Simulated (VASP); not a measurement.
# ThAs (Fm-3m) in VASP: notebook

ThAs is run at these levels: LDA; tasks: single point.

Everything below comes from runs of VASP 6.6.1. Logs are shortened: lines on timing, memory, paths and dates and some standing lists are left out, and cuts for length are marked.

## Step 1: The cell of the first run

The structure is cubic, space group Fm-3m (No. 225). Conventional cell: a = 5.972 Å, b = 5.972 Å, c = 5.972 Å, α = 90.00°, β = 90.00°, γ = 90.00°. Within 3.9 Å of Th (site symmetry m-3m) lie 6 As at 2.99 Å. Within 3.9 Å of As (site symmetry m-3m) lie 6 Th at 2.99 Å.

## Step 2: Single point, LDA

The input, INCAR:

```
PREC = Accurate
ENCUT = 500
EDIFF = 1E-6
ISMEAR = 1
SIGMA = 0.1
LREAL = False
LASPH = True
NELM = 200
ALGO = Normal
ISIF = 2
LWAVE = False
LCHARG = False
GGA = CA
NBANDS = 16
GGA_COMPAT = False
LMAXMIX = 6
```

The input, KPOINTS:

```
regular mesh
0
Gamma
  7 7 7
```

The input, POSCAR:

```
ThAs
1.0
    0.0000000000      2.9860000000      2.9860000000
    2.9860000000      0.0000000000      2.9860000000
    2.9860000000      2.9860000000      0.0000000000
Th As
1 1
Direct
    0.0000000000      0.0000000000      0.0000000000
    0.5000000000      0.5000000000      0.5000000000
```

Potentials or basis: VASP PAW LDA potentials, release 64 (Th, As).

Started as:

```console
cat potpaw_LDA.64/Th/POTCAR potpaw_LDA.64/As/POTCAR > POTCAR
mpirun -np 1 vasp_std > vasp.out
```

OUTCAR:

```text
PREC = Accurate
   ENCUT = 500
   EDIFF = 1E-6
   ISMEAR = 1
   LREAL = False
   LASPH = True
   NELM = 200
   ISIF = 2
   GGA = CA

 ion  position               nearest neighbor table
   1  0.000  0.000  0.000-   2 2.99   2 2.99   2 2.99   2 2.99   2 2.99   2 2.99
   2  0.500  0.500  0.500-   1 2.99   1 2.99   1 2.99   1 2.99   1 2.99   1 2.99

  LATTYP: Found a face centered cubic cell.
 ALAT       =     5.9720000000

  Lattice vectors:

 A1 = (   0.0000000000,   2.9860000000,   2.9860000000)
 A2 = (   2.9860000000,   0.0000000000,   2.9860000000)
 A3 = (   2.9860000000,   2.9860000000,   0.0000000000)

Analysis of symmetry for initial positions (statically):
=====================================================================
 Subroutine PRICEL returns:
 Original cell was already a primitive cell.

 Routine SETGRP: Setting up the symmetry group for a
 face centered cubic supercell.

 Subroutine GETGRP returns: Found 48 space group operations
 (whereof 48 operations were pure point group operations)
 out of a pool of 48 trial point group operations.

The static configuration has the point symmetry O_h .

Analysis of symmetry for dynamics (positions and initial velocities):
=====================================================================
 Subroutine PRICEL returns:
 Original cell was already a primitive cell.

 Routine SETGRP: Setting up the symmetry group for a
 face centered cubic supercell.

 Subroutine GETGRP returns: Found 48 space group operations
 (whereof 48 operations were pure point group operations)
 out of a pool of 48 trial point group operations.

The dynamic configuration has the point symmetry O_h .

 Subroutine INISYM returns: Found 48 space group operations
 (whereof 48 operations are pure point group operations),
 and found     1 'primitive' translations

----------------------------------------------------------------------------------------

                                     Primitive cell

  volume of cell :      53.2475

  direct lattice vectors                    reciprocal lattice vectors
     0.000000000  2.986000000  2.986000000    -0.167448091  0.167448091  0.167448091
     2.986000000  0.000000000  2.986000000     0.167448091 -0.167448091  0.167448091
     2.986000000  2.986000000  0.000000000     0.167448091  0.167448091 -0.167448091

  length of vectors
     4.222841697  4.222841697  4.222841697     0.290028601  0.290028601  0.290028601

  position of ions in fractional coordinates (direct lattice)
     0.000000000  0.000000000  0.000000000
[... 72 lines left out ...]
   NELM   =    200;   NELMIN=  2; NELMDL= -5     # of ELM steps
   EDIFF  = 0.1E-05   stopping-criterion for ELM
   LREAL  =      F    real-space projection
   EDIFFG = 0.1E-04   stopping-criterion for IOM
   NSW    =      0    number of steps for IOM
   IBRION =     -1    ionic relax: 0-MD 1-quasi-New 2-CG
   NFREE  =      0    steps in history (QN), initial steepest desc. (CG)
   ISIF   =      2    stress and relaxation
   ISYM   =      2    0-nonsym 1-usesym 2-fastsym
   POTIM  = 0.5000    time-step for ionic-motion
   TEBEG  =    0.0;   TEEND  =   0.0 temperature during run
   PSTRESS=    0.0 pullay stress
   NELECT =      17.0000    total number of electrons
   NUPDOWN=      -1.0000    fix difference up-down
   EMIN   =  10.00;   EMAX   =-10.00  energy-range for DOS
   EFERMI =   0.00;   METHOD = LEGACY
   ISMEAR =     1;   SIGMA  =   0.10  broadening in eV -4-tet -1-fermi 0-gaus
   EFERMI_NEDOS =   21; number of points for ismear=-14 and -15
   IALGO  =     38    algorithm
   IMIX   =      4    mixing-type and parameters
     AMIX     =   0.40;   BMIX     =  1.00
     AMIX_MAG =   1.60;   BMIX_MAG =  1.00
  volume/ion in A,a.u.               =      26.62       179.67
  Fermi-wavevector in a.u.,A,eV,Ry     =   1.118900  2.114415 17.033645  1.251938
  Thomas-Fermi vector in A             =   2.255535
   LORBIT       =      0    0 simple, 1 ext, 2 COOP (PROOUT), +10 PAW based schemes
   GGA     = CA    functional components
   LHFCALC =     F    Hartree Fock is set to
   AEXX    =    0.0000 exact exchange contribution
   IVDW    =     0    specifies the selected vdW correction
   LEPSILON=     F    determine dielectric tensor
   LRPA    =     F    only Hartree local field effects (RPA)
 non-spin polarized calculation
 Methfessel and Paxton  Order N= 1 SIGMA  =   0.10
  energy-cutoff  :      500.00
  volume of cell :       53.25
 maximum number of plane-waves:      1363
   NGX = 15   NGY = 15   NGZ = 15

 number of electron      17.0000000 magnetization

 Free energy of the ion-electron system (eV)
  ---------------------------------------------------
  ext. energy  EPLUGINS =         0.00000000
  ---------------------------------------------------
  free energy    TOTEN  =       -16.38005288 eV

  energy without entropy =      -16.37866138  energy(sigma->0) =      -16.37958905

 E-fermi :   6.8756     XC(G=0): -10.6770

 val. band max:        6.8156697484   @ k =   0.1429   0.0000   0.0000
 cond. band min:       6.8766484032   @ k =   0.4286   0.1429   0.0000
 fundamental gap:      0.0609786547
 Fermi energy:         6.8755927190

 k-point     1 :       0.0000    0.0000    0.0000
  band No.  band energies     occupation
      1     -32.8969      2.00000
      2     -10.6953      2.00000
      3     -10.6953      2.00000
      4     -10.6953      2.00000
      5      -4.7990      2.00000
      6       5.2606      2.00000
[... 357 lines left out ...]
      3     -11.1663      2.00000
      4     -10.9303      2.00000
      5      -3.6902      2.00000
      6       3.2008      2.00000
[... 8 lines left out ...]
     15       9.0832      0.00000
     16      10.0624      0.00000

------------------------ aborting loop because EDIFF is reached ----------------------------------------

  FORCE on cell =-STRESS in cart. coord.  units (eV):
  Direction    XX          YY          ZZ          XY          YZ          ZX
  --------------------------------------------------------------------------------------
  -------------------------------------------------------------------------------------
  Total       -0.9343138     -0.9343138     -0.9343138      0.0000000     -0.0000000     -0.0000000
  in kB      -28.1127900    -28.1127900    -28.1127900      0.0000000     -0.0000000     -0.0000000
  external PRESSURE =     -28.1127900 kB  Pullay stress =       0.0000000 kB

 VOLUME and BASIS-vectors are now :
 -----------------------------------------------------------------------------
  energy-cutoff  :      500.00
  volume of cell :       53.25
      direct lattice vectors                 reciprocal lattice vectors
     0.000000000  2.986000000  2.986000000    -0.167448091  0.167448091  0.167448091
     2.986000000  0.000000000  2.986000000     0.167448091 -0.167448091  0.167448091
     2.986000000  2.986000000  0.000000000     0.167448091  0.167448091 -0.167448091

 POSITION                                       TOTAL-FORCE (eV/Angst)
 -----------------------------------------------------------------------------------
      0.00000      0.00000      0.00000        -0.000000     -0.000000     -0.000000
      2.98600      2.98600      2.98600         0.000000      0.000000      0.000000
 -----------------------------------------------------------------------------------
    total drift:                                0.000000     -0.000000     -0.000000

  FREE ENERGIE OF THE ION-ELECTRON SYSTEM (eV)
  ---------------------------------------------------
  free  energy   TOTEN  =       -16.3800528833 eV

  energy  without entropy=      -16.3786613836  energy(sigma->0) =      -16.37958905
```

OSZICAR:

```text
N       E                     dE             d eps       ncg     rms          rms(c)
DAV:   1     0.116547502876E+03    0.11655E+03   -0.69589E+03   640   0.926E+02
DAV:   2    -0.552499819623E+01   -0.12207E+03   -0.11551E+03   744   0.200E+02
DAV:   3    -0.172065492858E+02   -0.11682E+02   -0.11120E+02   912   0.657E+01
DAV:   4    -0.177903086455E+02   -0.58376E+00   -0.58309E+00  1008   0.134E+01
DAV:   5    -0.177928665308E+02   -0.25579E-02   -0.25578E-02   888   0.804E-01    0.303E+01
DAV:   6    -0.164628235318E+02    0.13300E+01   -0.39318E+00   928   0.927E+00    0.230E+01
DAV:   7    -0.164384467716E+02    0.24377E-01   -0.22308E+00  1072   0.727E+00    0.906E+00
DAV:   8    -0.164117049159E+02    0.26742E-01   -0.11108E+00   944   0.519E+00    0.115E+00
DAV:   9    -0.163805182974E+02    0.31187E-01   -0.24653E-01   920   0.236E+00    0.304E-01
DAV:  10    -0.163800401989E+02    0.47810E-03   -0.73912E-03   936   0.572E-01    0.473E-01
DAV:  11    -0.163800590258E+02   -0.18827E-04   -0.50799E-04  1000   0.122E-01    0.531E-02
DAV:  12    -0.163800529248E+02    0.61010E-05   -0.55361E-05   968   0.440E-02    0.134E-01
DAV:  13    -0.163800528833E+02    0.41488E-07   -0.11143E-06   648   0.740E-03
   1 F= -.16380053E+02 E0= -.16379589E+02  d E =-.139150E-02
```

stdout:

```text
POSCAR found type information on POSCAR ThAs
 POSCAR found :  2 types and       2 ions
 scaLAPACK will be used
 LDA part: xc-table for (Slater(with rela. corr.)+CA(PZ))
 , standard interpolation
 POSCAR, INCAR and KPOINTS ok, starting setup
 FFT: planning ... GRIDC
 FFT: planning ... GRID_SOFT
 FFT: planning ... GRID
 WAVECAR not read
 entering main loop
```

It took 24 s on 1 thread of Intel Xeon 8259CL, shared host; peak memory 0.17 GiB.

Results:

| Item | Value |
| --- | --- |
| Free energy | -16.3801 eV |
| Pressure | -2.8 GPa |
| Band gap on the k mesh | zero (an odd number of electrons rules out a gap without spin polarisation) |

Caveat: spin-orbit coupling is left out, which moves the levels of the heavy elements; an odd number of electrons without spin polarisation forces a metal; a magnetic or distorted state may lie lower.

## Step 3: Single point, LDA

The input, INCAR:

```
  PREC = Accurate
  ENCUT = 500
  EDIFF = 1E-6
  ISMEAR = 1
  SIGMA = 0.1
  LREAL = F
  LASPH = T
  NELM = 200
  ALGO = Normal
  ISIF = 2
  LWAVE = F
  LCHARG = F
  NBANDS = 16
  GGA_COMPAT = F
  LMAXMIX = 6
```

KPOINTS is that of step 2.

POSCAR is that of step 2.

Potentials or basis: VASP PAW LDA potentials, release 64 (Th, As).

Started as:

```console
cat potpaw_LDA.64/Th/POTCAR potpaw_LDA.64/As/POTCAR > POTCAR
mpirun -np 1 vasp_std > vasp.out
```

Run time: 26 s. Hardware: 1 thread of Intel Xeon 8259CL, shared host; peak memory 0.17 GiB.

Results (log left out):

- Free energy: -16.3801 eV
- Pressure: -2.8 GPa
- Band gap on the k mesh: zero (an odd number of electrons rules out a gap without spin polarisation)

Levels at points of the mesh, in eV from the Fermi level:
| k point | band 6 | band 7 | band 8 | band 9 | band 10 | band 11 |
| --- | --- | --- | --- | --- | --- | --- |
| (0.00, 0.00, 0.00) | -1.61 | -1.61 | -1.61 | 0.07 | 0.07 | 0.07 |

Caveat: spin-orbit coupling is left out, which moves the levels of the heavy elements; an odd number of electrons without spin polarisation forces a metal; a magnetic or distorted state may lie lower.

The gap in the log of VASP goes by the Fermi energy; the results here count the filled bands.